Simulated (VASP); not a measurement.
# SiO2 (P4_2/mnm) in VASP: notebook

The runs below take SiO2 through single point, with LDA.

Everything below comes from runs of VASP 6.6.1. Logs are shortened: lines on timing, memory, paths and dates and some standing lists are left out, and cuts for length are marked.

### 1 The cell of the first run

Symmetry: P4_2/mnm, No. 136, tetragonal system. Conventional cell: a = 4.080 Å, b = 4.080 Å, c = 2.725 Å, α = 90.00°, β = 90.00°, γ = 90.00°. Si (site symmetry mmm) has 6 O at 1.76 to 1.77 Å within 2.3 Å. Within 2.3 Å of O (site symmetry m2m) lie 3 Si at 1.76 to 1.77 Å and 1 O at 2.24 Å.

### 2 Single point, LDA

INCAR reads:

```
ALGO = Normal
EDIFF = 1E-6
ENCUT = 1340
GGA_COMPAT = False
ISIF = 2
ISMEAR = 0
LASPH = True
LCHARG = False
LREAL = False
LWAVE = False
NBANDS = 25
NELM = 120
PREC = Accurate
SIGMA = 0.05
```

KPOINTS reads:

```
k-points
0
Gamma
  6 6 8
```

POSCAR reads:

```
SiO2
1.0
    4.0804000000      0.0000000000      0.0000000000
    0.0000000000      4.0804000000      0.0000000000
    0.0000000000      0.0000000000      2.7252000000
Si O
2 4
Direct
    0.5000000000      0.5000000000      0.5000000000
    0.0000000000      0.0000000000      0.0000000000
    0.6944252994      0.6944252994      0.0000000000
    0.1944252994      0.8055747006      0.5000000000
    0.3055747006      0.3055747006      0.0000000000
    0.8055747006      0.1944252994      0.5000000000
```

Potentials or basis: VASP PAW LDA potentials, release 64 (Si, O_h).

Command:

```console
$ cat potpaw_LDA.64/Si/POTCAR potpaw_LDA.64/O_h/POTCAR > POTCAR
$ mpirun -np 1 vasp_std > vasp.out
```

OUTCAR:

```text
EDIFF = 1E-6
   ENCUT = 1340
   ISIF = 2
   ISMEAR = 0
   LASPH = True
   LREAL = False
   NELM = 120
   PREC = Accurate

 ion  position               nearest neighbor table
   1  0.500  0.500  0.500-   4 1.76   6 1.76   5 1.77   3 1.77   3 1.77   5 1.77
   2  0.000  0.000  0.000-   3 1.76   5 1.76   4 1.77   6 1.77   4 1.77   6 1.77
   3  0.694  0.694  0.000-   2 1.76   1 1.77   1 1.77
   4  0.194  0.806  0.500-   1 1.76   2 1.77   2 1.77
   5  0.306  0.306  0.000-   2 1.76   1 1.77   1 1.77
   6  0.806  0.194  0.500-   1 1.76   2 1.77   2 1.77

  LATTYP: Found a simple tetragonal cell.
 ALAT       =     4.0804000000
 C/A-ratio  =     0.6678756985

  Lattice vectors:

 A1 = (   4.0804000000,   0.0000000000,   0.0000000000)
 A2 = (   0.0000000000,   4.0804000000,   0.0000000000)
 A3 = (   0.0000000000,   0.0000000000,   2.7252000000)

Analysis of symmetry for initial positions (statically):
=====================================================================
 Subroutine PRICEL returns:
 Original cell was already a primitive cell.

 Routine SETGRP: Setting up the symmetry group for a
 simple tetragonal supercell.

 Subroutine GETGRP returns: Found 16 space group operations
 (whereof  8 operations were pure point group operations)
 out of a pool of 16 trial point group operations.

The static configuration has the point symmetry D_2h.
 The point group associated with its full space group is D_4h.

Analysis of symmetry for dynamics (positions and initial velocities):
=====================================================================
 Subroutine PRICEL returns:
 Original cell was already a primitive cell.

 Routine SETGRP: Setting up the symmetry group for a
 simple tetragonal supercell.

 Subroutine GETGRP returns: Found 16 space group operations
 (whereof  8 operations were pure point group operations)
 out of a pool of 16 trial point group operations.

The dynamic configuration has the point symmetry D_2h.
 The point group associated with its full space group is D_4h.

 Subroutine INISYM returns: Found 16 space group operations
 (whereof  8 operations are pure point group operations),
 and found     1 'primitive' translations

----------------------------------------------------------------------------------------

                                     Primitive cell

  volume of cell :      45.3737

  direct lattice vectors                    reciprocal lattice vectors
     4.080400000  0.000000000  0.000000000     0.245074012  0.000000000  0.000000000
[... 94 lines left out ...]
   EDIFF  = 0.1E-05   stopping-criterion for ELM
   LREAL  =      F    real-space projection
   EDIFFG = 0.1E-04   stopping-criterion for IOM
   NSW    =      0    number of steps for IOM
   IBRION =     -1    ionic relax: 0-MD 1-quasi-New 2-CG
   NFREE  =      0    steps in history (QN), initial steepest desc. (CG)
   ISIF   =      2    stress and relaxation
   ISYM   =      2    0-nonsym 1-usesym 2-fastsym
   POTIM  = 0.5000    time-step for ionic-motion
   TEBEG  =    0.0;   TEEND  =   0.0 temperature during run
   PSTRESS=    0.0 pullay stress
   NELECT =      32.0000    total number of electrons
   NUPDOWN=      -1.0000    fix difference up-down
   EMIN   =  10.00;   EMAX   =-10.00  energy-range for DOS
   EFERMI =   0.00;   METHOD = LEGACY
   ISMEAR =     0;   SIGMA  =   0.05  broadening in eV -4-tet -1-fermi 0-gaus
   EFERMI_NEDOS =   21; number of points for ismear=-14 and -15
   IALGO  =     38    algorithm
   IMIX   =      4    mixing-type and parameters
     AMIX     =   0.40;   BMIX     =  1.00
     AMIX_MAG =   1.60;   BMIX_MAG =  1.00
  volume/ion in A,a.u.               =       7.56        51.03
  Fermi-wavevector in a.u.,A,eV,Ry     =   1.457215  2.753736 28.891626  2.123475
  Thomas-Fermi vector in A             =   2.574042
   LORBIT       =      0    0 simple, 1 ext, 2 COOP (PROOUT), +10 PAW based schemes
   GGA     = CA    functional components
   LHFCALC =     F    Hartree Fock is set to
   AEXX    =    0.0000 exact exchange contribution
   IVDW    =     0    specifies the selected vdW correction
   LEPSILON=     F    determine dielectric tensor
   LRPA    =     F    only Hartree local field effects (RPA)
 non-spin polarized calculation
 Gauss-broadening in eV      SIGMA  =   0.05
  energy-cutoff  :     1340.00
  volume of cell :       45.37
 maximum number of plane-waves:      5088
 NGX is ok and might be reduce to    50

 number of electron      32.0000000 magnetization

 Free energy of the ion-electron system (eV)
  ---------------------------------------------------
  ext. energy  EPLUGINS =         0.00000000
  ---------------------------------------------------
  free energy    TOTEN  =       -51.96190734 eV

  energy without entropy =      -51.96190734  energy(sigma->0) =      -51.96190734

 E-fermi :   9.4554     XC(G=0): -12.8887

 val. band max:        9.1800969119   @ k =   0.0000   0.0000   0.0000
 cond. band min:      15.0721447379   @ k =   0.0000   0.0000   0.0000
 fundamental gap:      5.8920478261
 Fermi energy:         9.4553746307

 k-point     1 :       0.0000    0.0000    0.0000
  band No.  band energies     occupation
      1     -13.4491      2.00000
      2      -9.4722      2.00000
      3      -9.4722      2.00000
      4      -9.1203      2.00000
      5      -1.8973      2.00000
      6       2.5895      2.00000
[... 661 lines left out ...]
     24      21.6267      0.00000
     25      22.7867      0.00000

 [... further k-points ...]
[... 5 lines left out ...]
  --------------------------------------------------------------------------------------
  -------------------------------------------------------------------------------------
  Total        2.7252791      2.7252791     -2.5381855     -0.0000000      0.0000000      0.0000000
  in kB       96.2315996     96.2315996    -89.6251898     -0.0000000      0.0000000      0.0000000
  external PRESSURE =      34.2793365 kB  Pullay stress =       0.0000000 kB

 VOLUME and BASIS-vectors are now :
 -----------------------------------------------------------------------------
  energy-cutoff  :     1340.00
  volume of cell :       45.37
      direct lattice vectors                 reciprocal lattice vectors
     4.080400000  0.000000000  0.000000000     0.245074012  0.000000000  0.000000000
     0.000000000  4.080400000  0.000000000     0.000000000  0.245074012  0.000000000
     0.000000000  0.000000000  2.725200000     0.000000000  0.000000000  0.366945545

 POSITION                                       TOTAL-FORCE (eV/Angst)
 -----------------------------------------------------------------------------------
      2.04020      2.04020      1.36260         0.000000      0.000000      0.000000
      0.00000      0.00000      0.00000         0.000000      0.000000      0.000000
      2.83353      2.83353      0.00000         0.205026      0.205026      0.000000
      0.79333      3.28707      1.36260         0.205026     -0.205026      0.000000
      1.24687      1.24687      0.00000        -0.205026     -0.205026     -0.000000
      3.28707      0.79333      1.36260        -0.205026      0.205026      0.000000
 -----------------------------------------------------------------------------------
    total drift:                                0.000000     -0.000000      0.000000

  FREE ENERGIE OF THE ION-ELECTRON SYSTEM (eV)
  ---------------------------------------------------
  free  energy   TOTEN  =       -51.9619073409 eV

  energy  without entropy=      -51.9619073409  energy(sigma->0) =      -51.96190734
```

stdout:

```text
POSCAR found type information on POSCAR SiO
 POSCAR found :  2 types and       6 ions
 scaLAPACK will be used
 LDA part: xc-table for (Slater(with rela. corr.)+CA(PZ))
 , standard interpolation
 POSCAR, INCAR and KPOINTS ok, starting setup
 FFT: planning ... GRIDC
 FFT: planning ... GRID_SOFT
 FFT: planning ... GRID
 WAVECAR not read
 entering main loop
```

Wall time 3.8 min (1 thread of AMD EPYC 7R13 (Zen 3), shared host); peak memory 0.3 GiB.

Results:

| Item | Value |
| --- | --- |
| Free energy | -51.9619 eV |
| Pressure | 3.4 GPa |
| Largest force | 0.290 eV/Å |
| Band gap on the k mesh | 5.89 eV |

Forces on the atoms (eV/Å):
```
Si   0.000  0.000  0.000
Si   0.000  0.000  0.000
O    0.205  0.205  0.000
O    0.205 -0.205  0.000
O   -0.205 -0.205  0.000
O   -0.205  0.205  0.000
```

Stress tensor (GPa, compression positive):
```
 9.62  0.00  0.00
 0.00  9.62  0.00
 0.00  0.00 -8.96
```

Levels at points of the mesh, in eV from the valence-band top:
```
           k point  band 12  band 13  band 14  band 15  band 16  band 17  band 18  band 19  band 20  band 21
(0.00, 0.00, 0.00)    -3.43    -2.70    -0.85    -0.85     0.00     5.89     5.90     7.91     7.91    10.93
(0.50, 0.00, 0.00)    -4.02    -2.91    -2.91    -1.05    -1.05     7.52     7.52     8.56     8.56    11.53
(0.50, 0.50, 0.00)    -3.61    -2.90    -2.90    -2.23    -2.23     7.19     7.19     9.66     9.66    13.86
(0.00, 0.00, 0.50)    -4.67    -3.41    -3.41    -2.76    -2.76     9.36     9.36    12.51    12.51    13.36
(0.50, 0.00, 0.50)    -4.15    -2.25    -2.25    -1.81    -1.81     8.98     8.98    10.43    10.43    12.15
(0.50, 0.50, 0.50)    -4.45    -1.68    -1.68    -1.58    -1.58     7.51     7.51    11.13    11.13    11.68
```

Caveat: the stress differs along the axes, from -9 to 10 GPa.

### 3 Single point, LDA

This run uses another cell than the first one, of 7.47 Å³/atom.

INCAR reads:

```
  PREC = Accurate
  ENCUT = 1340
  EDIFF = 1E-6
  ISMEAR = 0
  SIGMA = 0.05
  LREAL = False
  LASPH = True
  NELM = 120
  ALGO = Normal
  ISIF = 2
  LWAVE = False
  LCHARG = False
  NBANDS = 25
  GGA_COMPAT = False
```

KPOINTS reads:

```
Automatic mesh
0
Gamma
  6 6 8
```

Edit POSCAR of step 2 so:

```diff
@@ -2,5 +2,5 @@
 1.0
-    4.0804000000      0.0000000000      0.0000000000
-    0.0000000000      4.0804000000      0.0000000000
-    0.0000000000      0.0000000000      2.7252000000
+    4.2050000000      0.0000000000      0.0000000000
+    0.0000000000      4.2050000000      0.0000000000
+    0.0000000000      0.0000000000      2.5336000000
 Si O
```

Potentials or basis: VASP PAW LDA potentials, release 64 (Si, O_h).

Command:

```console
$ cat potpaw_LDA.64/Si/POTCAR potpaw_LDA.64/O_h/POTCAR > POTCAR
$ mpirun -np 1 vasp_std > vasp.out
```

Run time: 2.6 min. Hardware: 1 thread of Intel Xeon Platinum 8488C (Sapphire Rapids), shared host; peak memory 0.32 GiB.

It converged, with:

| Quantity | Value |
| --- | --- |
| Free energy | -51.7905 eV |
| Pressure | 13.4 GPa |
| Largest force | 0.092 eV/Å |
| Band gap on the k mesh | 6.46 eV |

Forces in eV/Å, atoms in the order of the input:
```
Si   0.000  0.000  0.000
Si   0.000  0.000  0.000
O   -0.065 -0.065  0.000
O   -0.065  0.065  0.000
O    0.065  0.065  0.000
O    0.065 -0.065  0.000
```

Stress tensor (GPa, compression positive):
```
 1.41  0.00  0.00
 0.00  1.41  0.00
 0.00  0.00 37.46
```

Levels at points of the mesh, in eV from the valence-band top:
```tsv
k point	band 12	band 13	band 14	band 15	band 16	band 17	band 18	band 19	band 20	band 21
(0.00, 0.00, 0.00)	-2.89	-2.21	-0.97	-0.97	0.00	6.46	7.61	9.50	9.50	10.76
(0.50, 0.00, 0.00)	-4.03	-2.46	-2.46	-1.17	-1.17	8.68	8.68	9.91	9.91	10.69
(0.50, 0.50, 0.00)	-2.99	-2.65	-2.65	-2.62	-2.62	8.32	8.32	10.87	10.87	12.72
(0.00, 0.00, 0.50)	-4.90	-3.12	-3.12	-2.84	-2.84	9.32	9.32	12.53	12.53	12.75
(0.50, 0.00, 0.50)	-4.22	-2.49	-2.49	-1.86	-1.86	8.87	8.87	9.65	9.65	12.10
(0.50, 0.50, 0.50)	-4.78	-1.96	-1.96	-1.64	-1.64	7.31	7.31	10.90	10.90	11.35
```

Caveat: the stress differs along the axes, from 1 to 37 GPa. A k mesh can miss the band edges.
